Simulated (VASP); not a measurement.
# Cd (I4/mmm) in VASP: notebook, part 2 of 2

VASP 6.6.1. Earlier steps stand in the parts before.

## Step 3: Relaxation of cell and atoms, PBE

This run uses another cell than the first one, of 34.78 Å³/atom, 1.492 times its volume.

INCAR reads:

```
SYSTEM = Cd
ALGO     = Normal         ! electronic algorithm
EDIFF    = 1E-6           ! SCF threshold, eV
EDIFFG   = -0.01          ! ionic threshold
ENCUT    = 600            ! plane-wave cutoff, eV
GGA      = PE             ! functional
IBRION   = 2              ! ionic algorithm
ISIF     = 3              ! what is computed and relaxed
ISMEAR   = 0              ! smearing method
LASPH    = .TRUE.         ! aspherical terms in the spheres
LCHARG   = .FALSE.        ! write CHGCAR
LREAL    = .FALSE.        ! projectors in reciprocal space
LWAVE    = .FALSE.        ! write WAVECAR
NELM     = 100            ! most SCF steps
NSW      = 80             ! ionic steps
PREC     = Accurate       ! precision mode
SIGMA    = 0.1            ! smearing width, eV
```

KPOINTS reads:

```
k-points
0
G
  14 14 14
  0 0 0
```

POSCAR reads:

```
Cd
1.0
   -2.1033789255      2.1033789255      1.9654393695
    2.1033789255     -2.1033789255      1.9654393695
    2.1033789255      2.1033789255     -1.9654393695
Cd
1
Direct
    0.0000000000      0.0000000000      0.0000000000
```

Potentials or basis: VASP PAW PBE potentials, release 64 (Cd).

Command:

```bash
cat potpaw_PBE.64/Cd/POTCAR > POTCAR
mpirun -np 1 vasp_std > vasp.out
```

OUTCAR:

```text
SYSTEM = Cd
   EDIFF = 1E-6
   EDIFFG = -0.01
   ENCUT = 600
   GGA = PE
   IBRION = 2
   ISIF = 3
   ISMEAR = 0
   LASPH = .TRUE.
   LREAL = .FALSE.
   NELM = 100
   NSW = 80
   PREC = Accurate

 ion  position               nearest neighbor table
   1  0.000  0.000  0.000-

  LATTYP: Found a body centered tetragonal cell.
 ALAT       =     4.2067578510
 C/A-ratio  =     0.9344200161

  Lattice vectors:

 A1 = (  -2.1033789255,   2.1033789255,   1.9654393695)
 A2 = (   2.1033789255,  -2.1033789255,   1.9654393695)
 A3 = (   2.1033789255,   2.1033789255,  -1.9654393695)

Analysis of symmetry for initial positions (statically):
=====================================================================
 Subroutine PRICEL returns:
 Original cell was already a primitive cell.

 Routine SETGRP: Setting up the symmetry group for a
 body centered tetragonal supercell.

 Subroutine GETGRP returns: Found 16 space group operations
 (whereof 16 operations were pure point group operations)
 out of a pool of 16 trial point group operations.

The static configuration has the point symmetry D_4h.

Analysis of symmetry for dynamics (positions and initial velocities):
=====================================================================
 Subroutine PRICEL returns:
 Original cell was already a primitive cell.

 Routine SETGRP: Setting up the symmetry group for a
 body centered tetragonal supercell.

 Subroutine GETGRP returns: Found 16 space group operations
 (whereof 16 operations were pure point group operations)
 out of a pool of 16 trial point group operations.

The dynamic configuration has the point symmetry D_4h.

 Subroutine INISYM returns: Found 16 space group operations
 (whereof 16 operations are pure point group operations),
 and found     1 'primitive' translations

----------------------------------------------------------------------------------------

                                     Primitive cell
[... 134 lines left out ...]
  ext. energy  EPLUGINS =         0.00000000
  ---------------------------------------------------
  free energy    TOTEN  =        -0.47647105 eV

  energy without entropy =       -0.47471763  energy(sigma->0) =       -0.47559434

------------------------ aborting loop because EDIFF is reached ----------------------------------------

  FORCE on cell =-STRESS in cart. coord.  units (eV):
  Direction    XX          YY          ZZ          XY          YZ          ZX
  --------------------------------------------------------------------------------------
  -------------------------------------------------------------------------------------
  Total       -0.7595648     -0.7595648     -0.7995778      0.0000000      0.0000000      0.0000000
  in kB      -34.9881294    -34.9881294    -36.8312647      0.0000000      0.0000000      0.0000000
  external PRESSURE =     -35.6025078 kB  Pullay stress =       0.0000000 kB
[... 22 lines left out ...]
--------------------------------------- Ionic step        2  -------------------------------------------

 number of electron      11.9999995 magnetization

 E-fermi :   0.6761     XC(G=0):  -9.2266

 val. band max:        0.6433101653   @ k =  -0.4286  -0.4286   0.2143
 cond. band min:       0.7001387441   @ k =   0.2857   0.2143   0.2143
 fundamental gap:      0.0568285788
 Fermi energy:         0.6760950784

 k-point     1 :       0.0000    0.0000    0.0000
  band No.  band energies     occupation
      1      -7.7845      2.00000
      2      -7.7131      2.00000
      3      -7.7131      2.00000
      4      -7.4775      2.00000
      5      -7.4067      2.00000
      6      -5.7975      2.00000
      7      12.4320      0.00000
      8      12.4320      0.00000
      9      13.2629      0.00000
     10      14.6440      0.00000
[... 362 lines left out ...]
  FREE ENERGIE OF THE ION-ELECTRON SYSTEM (eV)
  ---------------------------------------------------
  free  energy   TOTEN  =        -0.6739587730 eV

  energy  without entropy=       -0.6713512286  energy(sigma->0) =       -0.67265500

[... ionic steps 4 to 22 ...]

--------------------------------------- Ionic step       23  -------------------------------------------

 number of electron      12.0000004 magnetization

------------------------ aborting loop because EDIFF is reached ----------------------------------------
[... 65 lines left out ...]
--------------------------------------- Ionic step       25  -------------------------------------------

 number of electron      12.0000004 magnetization

 Free energy of the ion-electron system (eV)
  ---------------------------------------------------
  ext. energy  EPLUGINS =         0.00000000
  ---------------------------------------------------
  free energy    TOTEN  =        -0.75057262 eV

  energy without entropy =       -0.74880228  energy(sigma->0) =       -0.74968745

 E-fermi :   2.3083     XC(G=0): -10.5892

 val. band max:        2.3032699193   @ k =  -0.3571  -0.4286   0.0714
 cond. band min:       2.3118951452   @ k =  -0.3571   0.5000   0.0714
 fundamental gap:      0.0086252259
 Fermi energy:         2.3082850490

 k-point     1 :       0.0000    0.0000    0.0000
  band No.  band energies     occupation
      1      -7.0192      2.00000
      2      -6.8826      2.00000
      3      -6.3559      2.00000
      4      -6.3559      2.00000
      5      -6.0583      2.00000
      6      -5.9105      2.00000
      7      13.3433      0.00000
      8      13.3433      0.00000
      9      17.0831      0.00000
     10      17.6162      0.00000
[... 327 lines left out ...]
  FREE ENERGIE OF THE ION-ELECTRON SYSTEM (eV)
  ---------------------------------------------------
  free  energy   TOTEN  =        -0.7505726207 eV

  energy  without entropy=       -0.7488022833  energy(sigma->0) =       -0.74968745

 reached required accuracy - stopping structural energy minimisation
```

OSZICAR:

```text
N       E                     dE             d eps       ncg     rms          rms(c)
DAV:   1     0.724928025132E+02    0.72493E+02   -0.70246E+03  4992   0.123E+03
DAV:   2     0.964256197431E+00   -0.71529E+02   -0.68909E+02  5034   0.260E+02
[... 199 lines left out ...]
  24 F= -.75054922E+00 E0= -.74965435E+00  d E =-.123783E-04
       N       E                     dE             d eps       ncg     rms          rms(c)
DAV:   1    -0.750764946795E+00   -0.21547E-03   -0.81854E-03  5226   0.101E+00    0.806E-02
DAV:   2    -0.750620694850E+00    0.14425E-03   -0.20565E-04  5150   0.216E-01    0.383E-02
DAV:   3    -0.750576394359E+00    0.44300E-04   -0.47090E-05  5254   0.825E-02    0.175E-02
DAV:   4    -0.750572467650E+00    0.39267E-05   -0.10354E-05  5322   0.366E-02    0.585E-03
DAV:   5    -0.750572620729E+00   -0.15308E-06   -0.40584E-07  2450   0.868E-03
  25 F= -.75057262E+00 E0= -.74968745E+00  d E =-.357792E-04
```

CONTCAR:

```text
Cd
   1.00000000000000
    -1.9962894135754956    1.9962894135754958    1.4706408482064020
     1.9962894135754956   -1.9962894135754954    1.4706408482064020
     1.9962894135754956    1.9962894135754954   -1.4706408482064020
  Cd
     1
Direct
     0.0000000000000000    0.0000000000000000    0.0000000000000000

  0.00000000E+00  0.00000000E+00  0.00000000E+00
```

It took 8.1 min on 1 thread of Intel Xeon 6975P-C (Granite Rapids), shared host; peak memory 0.27 GiB.

Results:

```yaml
Free_energy: -0.7506 eV
Relaxed_volume: 23.44 Å³/atom
Relaxed_cell: a = 3.183 Å, b = 3.183 Å, c = 3.183 Å, α = 102.32°, β = 102.32°, γ = 124.97°
Space_group_after_relaxing_to_0.05_Å: I4/mmm (No. 139)
Energy_gained_by_relaxing: 274.1 meV/atom
Ionic_steps: 25
Pressure_after_relaxing: 0.0 GPa
Band_gap_on_the_k_mesh: zero (band 6 reaches 4.51 eV, above the bottom of band 7 at -0.17 eV)
```

Step by step:
```
step  energy change (eV)  largest force (eV/Å)  pressure (GPa)  volume (Å³)
   1              0.0000                0.0000           -3.56        34.78
   2             -0.0870                0.0000           -3.80        31.03
   3             -0.1975                0.0000            4.16        21.42
   4             -0.2070                0.0000           -2.11        25.26
   5             -0.2200                0.0000           -0.51        23.77
   6             -0.2206                0.0000            0.04        23.38
   7             -0.2234                0.0000            0.07        23.32
   8             -0.2354                0.0000            0.20        23.13
   9             -0.2606                0.0000            0.81        22.66
  10             -0.0808                0.0000           11.42        21.30
  11             -0.2634                0.0000            1.15        22.57
  12             -0.2437                0.0000            4.38        21.98
  13             -0.2660                0.0000            1.55        22.47
  14             -0.2648                0.0000            2.67        22.24
  15             -0.2671                0.0000            1.90        22.38
  16             -0.2670                0.0000            2.14        22.33
  17             -0.2676                0.0000            2.12        22.38
  18             -0.2678                0.0000            2.12        22.40
  19             -0.2678                0.0000            2.13        22.46
  20             -0.2690                0.0000            1.90        22.55
  21             -0.2718                0.0000            1.26        22.85
  22             -0.2741                0.0000            0.02        23.44
  23             -0.2741                0.0000            0.00        23.46
  24             -0.2741                0.0000           -0.01        23.46
  25             -0.2741                0.0000           -0.01        23.44
```

Final structure:
```cif
data_structure
_symmetry_space_group_name_H-M 'P 1'
_symmetry_Int_Tables_number 1
_cell_length_a 3.1833
_cell_length_b 3.1833
_cell_length_c 3.1833
_cell_angle_alpha 102.324
_cell_angle_beta 102.324
_cell_angle_gamma 124.968
_cell_volume 23.44
loop_
_atom_site_label
_atom_site_type_symbol
_atom_site_fract_x
_atom_site_fract_y
_atom_site_fract_z
_atom_site_occupancy
Cd1 Cd 0.00000 0.00000 0.00000 1
```

Levels at points of the mesh, in eV from the Fermi level:
```
           k point  band 2  band 3  band 4  band 5  band 6  band 7  band 8  band 9  band 10
(0.00, 0.00, 0.00)   -9.19   -8.66   -8.66   -8.37   -8.22   11.04   11.04   14.77    15.31
(0.50, 0.00, 0.00)   -9.44   -8.59   -8.23   -8.05   -1.13    0.47    7.97    8.46    12.12
(0.50, 0.50, 0.00)   -9.00   -8.76   -8.63   -8.14   -2.58   -2.48   14.01   14.52    15.75
(0.50, 0.50, 0.50)   -9.41   -8.19   -8.19   -8.13    1.37    1.37    2.70    6.03     9.51
```

Caveat: the volume moved by over 15 % at a fixed basis, so the end points are rough.
